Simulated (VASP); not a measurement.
# CaF2 (Fluorite) (Fm-3m) in VASP: G0W0 quasiparticle levels with LDA

Aim: the G0W0 quasiparticle levels of CaF2 (Fluorite) with LDA.

All numbers are computed with VASP 6.6.1; they aren't measurements. Logs are shortened: lines on timing, memory, paths and dates and some standing lists are left out, and cuts for length are marked.

## (1) The cell of the first run

The structure is cubic, space group Fm-3m (No. 225). Conventional cell: a = 5.439 Å, b = 5.439 Å, c = 5.439 Å, α = 90.00°, β = 90.00°, γ = 90.00°. Within 3.1 Å of Ca (site symmetry m-3m) lie 8 F at 2.36 Å. Within 3.1 Å of F (site symmetry -43m) lie 4 Ca at 2.36 Å and 6 F at 2.72 Å.

## (2) G0W0 quasiparticle levels, LDA

Input file POSCAR:

```
CaF2
1.0
    0.0000000000      2.7195928860      2.7195928860
    2.7195928860      0.0000000000      2.7195928860
    2.7195928860      2.7195928860      0.0000000000
Ca F
1 2
Direct
    0.0000000000      0.0000000000      0.0000000000
    0.2500000000      0.2500000000      0.2500000000
    0.7500000000      0.7500000000      0.7500000000
```

Input file INCAR.step1:

```
SYSTEM = CaF2
  ALGO = Normal
  EDIFF = 1E-8
  ENCUT = 500
  GGA = CA
  ISMEAR = 0
  LASPH = .TRUE.
  LCHARG = .FALSE.
  LREAL = .FALSE.
  LWAVE = .TRUE.
  NELM = 100
  PREC = Accurate
  SIGMA = 0.01
```

Input file INCAR.step2:

```
SYSTEM = CaF2
  ALGO = Exact
  EDIFF = 1E-8
  ENCUT = 500
  GGA = CA
  ISMEAR = 0
  ISTART = 1
  LASPH = .TRUE.
  LCHARG = .FALSE.
  LOPTICS = .TRUE.
  LREAL = .FALSE.
  LWAVE = .TRUE.
  NBANDS = 65
  NELM = 1
  PREC = Accurate
  SIGMA = 0.01
```

Input file INCAR.step3:

```
SYSTEM = CaF2
  ALGO = EVGW0
  EDIFF = 1E-8
  ENCUT = 500
  ENCUTGW = 60.0
  GGA = CA
  ISMEAR = 0
  ISTART = 1
  LASPH = .TRUE.
  LCHARG = .FALSE.
  LREAL = .FALSE.
  LWAVE = .FALSE.
  NBANDS = 65
  NBANDSGW = 20
  NELMGW = 1
  NOMEGA = 48
  PREC = Accurate
  PRECFOCK = Fast
  SIGMA = 0.01
```

Input file KPOINTS:

```
k-points
0
G
  4 4 4
  0 0 0
```

Potentials or basis: VASP PAW LDA potentials, release 64 (Ca_sv_GW, F_GW).

The run is started by

```bash
$ cat potpaw_LDA.64/Ca_sv_GW/POTCAR potpaw_LDA.64/F_GW/POTCAR > POTCAR
$ cp INCAR.step1 INCAR
$ mpirun -np 1 vasp_std > vasp.out
$ cp INCAR.step2 INCAR
$ mpirun -np 1 vasp_std > vasp.out
$ cp INCAR.step3 INCAR
$ mpirun -np 1 vasp_std > vasp.out
```

OUTCAR:

```text
SYSTEM = CaF2
   EDIFF = 1E-8
   ENCUT = 500
   ENCUTGW = 60.0
   GGA = CA
   ISMEAR = 0
   ISTART = 1
   LASPH = .TRUE.
   LREAL = .FALSE.
   NELMGW = 1
   PREC = Accurate
   PRECFOCK = Fast

 ion  position               nearest neighbor table
   1  0.000  0.000  0.000-   3 2.36   2 2.36   3 2.36   2 2.36   3 2.36   3 2.36   2 2.36   2 2.36

   2  0.250  0.250  0.250-   1 2.36   1 2.36   1 2.36   1 2.36
   3  0.750  0.750  0.750-   1 2.36   1 2.36   1 2.36   1 2.36

  LATTYP: Found a face centered cubic cell.
 ALAT       =     5.4391857720

  Lattice vectors:

 A1 = (   0.0000000000,   2.7195928860,   2.7195928860)
 A2 = (   2.7195928860,   0.0000000000,   2.7195928860)
 A3 = (   2.7195928860,   2.7195928860,   0.0000000000)

Analysis of symmetry for initial positions (statically):
=====================================================================
 Subroutine PRICEL returns:
 Original cell was already a primitive cell.

 Routine SETGRP: Setting up the symmetry group for a
 face centered cubic supercell.

 Subroutine GETGRP returns: Found 48 space group operations
 (whereof 48 operations were pure point group operations)
 out of a pool of 48 trial point group operations.

The static configuration has the point symmetry O_h .

Analysis of symmetry for dynamics (positions and initial velocities):
=====================================================================
 Subroutine PRICEL returns:
 Original cell was already a primitive cell.

 Routine SETGRP: Setting up the symmetry group for a
 face centered cubic supercell.

 Subroutine GETGRP returns: Found 48 space group operations
 (whereof 48 operations were pure point group operations)
 out of a pool of 48 trial point group operations.

The dynamic configuration has the point symmetry O_h .

 Subroutine INISYM returns: Found 48 space group operations
 (whereof 48 operations are pure point group operations),
 and found     1 'primitive' translations

----------------------------------------------------------------------------------------

                                     Primitive cell

  volume of cell :      40.2292

  direct lattice vectors                    reciprocal lattice vectors
[... 40 lines left out ...]
 ===========================================

 Found      8 irreducible k-points:

 Following reciprocal coordinates:
            Coordinates               Weight
  0.000000  0.000000  0.000000      1.000000
  0.250000  0.000000  0.000000      8.000000
  0.500000  0.000000  0.000000      4.000000
  0.250000  0.250000  0.000000      6.000000
  0.500000  0.250000  0.000000     24.000000
 -0.250000  0.250000  0.000000     12.000000
  0.500000  0.500000  0.000000      3.000000
 -0.250000  0.500000  0.250000      6.000000
   k-points           NKPTS =      8   k-points in BZ     NKDIM =     64   number of bands    NBANDS=     65
   number of dos      NEDOS =    301   number of ions     NIONS =      3
   total plane-waves  NPLWV =  21952
   dimension x,y,z NGX =    28 NGY =   28 NGZ =   28
   dimension x,y,z NGXF=    56 NGYF=   56 NGZF=   56
   ions per type =               1   2
   NGX,Y,Z   is equivalent  to a cutoff of  12.10, 12.10, 12.10 a.u.
   NGXF,Y,Z  is equivalent  to a cutoff of  24.21, 24.21, 24.21 a.u.
 SYSTEM =  CaF2
   PREC   = accura    normal or accurate (medium, high low for compatibility)
   ISTART =      1    job   : 0-new  1-cont  2-samecut
   ICHARG =      0    charge: 1-file 2-atom 10-const
   ISPIN  =      1    spin polarized calculation?
   LNONCOLLINEAR =      F non collinear calculations
   LSORBIT =      F    spin-orbit coupling
   LASPH  =      T    aspherical Exc in radial PAW
   ENCUT  =  500.0 eV  36.75 Ry    6.06 a.u.   7.01  7.01  7.01*2*pi/ulx,y,z
   NELM   =     60;   NELMIN=  2; NELMDL=  0     # of ELM steps
   EDIFF  = 0.1E-07   stopping-criterion for ELM
   LREAL  =      F    real-space projection
   EDIFFG = 0.1E-06   stopping-criterion for IOM
   NSW    =      0    number of steps for IOM
   IBRION =     -1    ionic relax: 0-MD 1-quasi-New 2-CG
   NFREE  =      0    steps in history (QN), initial steepest desc. (CG)
   ISIF   =      0    stress and relaxation
   ISYM   =      3    0-nonsym 1-usesym 2-fastsym
   POTIM  = 0.5000    time-step for ionic-motion
   TEBEG  =    0.0;   TEEND  =   0.0 temperature during run
   PSTRESS=    0.0 pullay stress
   NELECT =      24.0000    total number of electrons
   NUPDOWN=      -1.0000    fix difference up-down
   EMIN   =  10.00;   EMAX   =-10.00  energy-range for DOS
   EFERMI =   0.00;   METHOD = LEGACY
   ISMEAR =     0;   SIGMA  =   0.01  broadening in eV -4-tet -1-fermi 0-gaus
   EFERMI_NEDOS =   21; number of points for ismear=-14 and -15
   IALGO  =     38    algorithm
   IMIX   =      4    mixing-type and parameters
     AMIX     =   0.40;   BMIX     =  1.00
     AMIX_MAG =   1.60;   BMIX_MAG =  1.00
  volume/ion in A,a.u.               =      13.41        90.49
  Fermi-wavevector in a.u.,A,eV,Ry     =   1.378155  2.604335 25.841692  1.899311
  Thomas-Fermi vector in A             =   2.503242
   LORBIT       =      0    0 simple, 1 ext, 2 COOP (PROOUT), +10 PAW based schemes
   GGA     = CA    functional components
   LHFCALC =     T    Hartree Fock is set to
   PRECFOCK=fast      Normal, Fast or Accurate (Low or Medium for compatibility)
   ENCUT4O =  -1.0   cutoff for four orbital integrals eV
   NKREDX  =     1    reduce k-point grid by
   NKREDY  =     1    reduce k-point grid by
   NKREDZ  =     1    reduce k-point grid by
   AEXX    =    1.0000 exact exchange contribution
   HFSCREEN=    0.0000 screening length (either q_TF or 0.3 A-1)
   HFSCREENC=   0.0000 screening length for correlation (either q_TF or 0.3 A-1)
   ENCUTFOCK=  -1.0 apply spherical cutoff to Coloumb kernel
   IVDW    =     0    specifies the selected vdW correction
   LEPSILON=     F    determine dielectric tensor
   LRPA    =     F    only Hartree local field effects (RPA)
   LRPAFORCE           =     F    calculate RPA forces
   ENCUTGW             =  60.0    cutoff for response function in eV
   ENCUTGWSOFT         =  48.0    soft cutoff for Coulomb kernel in GW response function in eV
   ENCUTLF             =  -1.0    cutoff for local field effects
   NELMGW              =     1    number of iterations in solving QP/BSE equation
   NELMHF              =     1    number of iterations in the inner HF iteration
   NKREDLFX            =     1    NKREDLFY  =   1   NKREDLFZ  =   1
 non-spin polarized calculation
 Gauss-broadening in eV      SIGMA  =   0.01
  energy-cutoff  :      500.00
  volume of cell :       40.23
 maximum number of plane-waves:      1036
  NGX = 16; NGY = 16; NGZ = 16
   NGX = 13   NGY = 13   NGZ = 13
 maximum number of plane-waves:        51
 NGX is ok and might be reduce to    10

 QP shifts <psi_nk| G(iteration)W_0 |psi_nk>: iteration 1
 for sc-GW calculations column KS-energies equals QP-energies in previous step
 and V_xc(KS)=  KS-energies - (<T + V_ion + V_H > + <T+V_H+V_ion>^1  + <V_x>^1)

 k-point   1 :       0.0000    0.0000    0.0000
  band No.  KS-energies  QP-energies   sigma(KS)   V_xc(KS)     V^pw_x(r,r')   Z            occupation Imag(sigma)

      1     -34.7423     -38.7522     -25.9380     -20.3036     -34.3350       0.7117       2.0000       0.7183
      2     -18.9140     -23.8138     -28.6975     -22.0730     -36.4196       0.7396       2.0000       0.8158
      3     -18.0756     -23.0884     -29.7101     -22.9845     -37.3413       0.7453       2.0000       0.7513
      4     -15.9806     -19.1334     -23.7446     -19.9186     -27.8623       0.8240       2.0000       0.2428
      5     -15.9806     -19.1334     -23.7446     -19.9186     -27.8623       0.8240       2.0000       0.2428
      6     -15.9806     -19.1334     -23.7446     -19.9186     -27.8623       0.8240       2.0000       0.2428
[... 167 lines left out ...]
      6     -15.5979     -19.0592     -24.8792     -20.6858     -29.2905       0.8254       2.0000       0.3165
[... 12 lines left out ...]
     19      16.0838      18.6472     -10.0678     -13.1331      -6.1871       0.8363       0.0000      -0.1895
     20      16.0838      18.6472     -10.0678     -13.1331      -6.1871       0.8363       0.0000      -0.1895
```

It took 3.9 min on 1 thread of AMD EPYC 7R13, shared host; peak memory 0.33 GiB.

What came out:

* Band gap on the k mesh, mean-field level: 7.00 eV, indirect (least direct gap 7.25 eV)
* Quasiparticle gap: 10.58 eV
* Least direct quasiparticle gap: 10.88 eV

Caveat: the k points lie up to 0.50 Å⁻¹ apart; bands, screening cutoff and mesh are small and nothing is extrapolated, so the quasiparticle values aren't converged. A k mesh can miss the band edges.
